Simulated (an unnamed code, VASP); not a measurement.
**One calculation of Mg3SnN2, two programs**

File INCAR:

```
PREC = Accurate
ENCUT = 600
EDIFF = 1E-6
ISMEAR = 0
SIGMA = 0.1
LREAL = False
LASPH = True
NELM = 80
ALGO = Normal
ISIF = 3
LWAVE = False
LCHARG = False
GGA = PE
IBRION = 2
NSW = 90
EDIFFG = -0.04
```

File KPOINTS:

```
regular mesh
0
Gamma
  4 4 4
```

The input POSCAR:

```
Mg3SnN2
1.0
   -2.7859453200      2.7859453200      3.4775487700
    2.7859453200     -2.7859453200      3.4775487700
    2.7859453200      2.7859453200     -3.4775487700
Mg Sn N
3 1 2
Direct
    0.5000000000      0.0000000000      0.5000000000
    0.0000000000      0.5000000000      0.5000000000
    0.5000000000      0.5000000000      0.0000000000
    0.0000000000      0.0000000000      0.0000000000
    0.7393380500      0.7393380500      0.0000000000
    0.2606619500      0.2606619500      0.0000000000
```

Input for the unnamed code:

```yaml
crystal:
  lattice:
    - [-2.78594532, 2.78594532, 3.47754877]
    - [2.78594532, -2.78594532, 3.47754877]
    - [2.78594532, 2.78594532, -3.47754877]
  atoms:
    - { symbol: Mg, position: [0.5, 0.0, 0.5] }
    - { symbol: Mg, position: [0.0, 0.5, 0.5] }
    - { symbol: Mg, position: [0.5, 0.5, 0.0] }
    - { symbol: Sn, position: [0.0, 0.0, 0.0] }
    - { symbol: "N", position: [0.73933805, 0.73933805, 0.0] }
    - { symbol: "N", position: [0.26066195, 0.26066195, 0.0] }
basis:
  ecutwfc: 420
kpoints:
  mp_grid: { grid: [4, 4, 4] }
hamiltonian:
  xc: pbe
scf:
  occupations: { method: gaussian, width: 0.1 }
  lower_state_search: "off"
output:
  forces: true
  stress: true
  eigenvalues: true
relax:
  adjacent_minimum: "off"
  f_tol: 0.04
  max_steps: 70
  cell: { stress_tol: 0.4 }
```

Alike in both runs: task relaxation of cell and atoms; functional PBE; k mesh 4 × 4 × 4; occupations gaussian, width 0.1 eV; no spin polarisation.

```csv
,VASP,unnamed code
version,VASP 6.6.1,unnamed code
potentials or method,"VASP PAW PBE potentials, release 64 (Mg, Sn_d, N)","scalar-relativistic, plane waves, PAW"
plane-wave cutoff (eV),600,420
valence electrons in the cell,30,54
```

The unnamed code gave:

- gap on the k mesh at the Fermi level, each at its own relaxed structure (eV): none
- relaxed volume (Å³/atom): 24.40
- relaxed length of the cell vector where the two differ most in proportion (Å): 5.823

Task: Which values does VASP return?

Result: gap on the k mesh at the Fermi level, each at its own relaxed structure (eV): none; relaxed volume (Å³/atom): 24.53; relaxed length of the cell vector where the two differ most in proportion (Å): 5.832.

A gap of «none» marks a metal or a gap that the smearing closes. VASP's potentials hold 30 valence electrons a cell and the unnamed code's 54, so a difference there can come from the potentials and not from the codes.

The k mesh is coarse, so the values compare programs but aren't converged. Noted on VASP's run: the volume moved by over 15 %.

How long it took:

- unnamed code: 30 s of wall time on 1 thread of an Intel Xeon Platinum 8259CL (Skylake/Cascade Lake), started by `dft run input.yaml --threads 1 --pin off --max-ram 2560MiB --backend cpu --events-out ev --progress --plain --runs-dir out`.

Each run was timed once on a shared host, so it is rough. The unnamed code's time covers its whole relaxation, of 9 steps. The unnamed code was a development build.
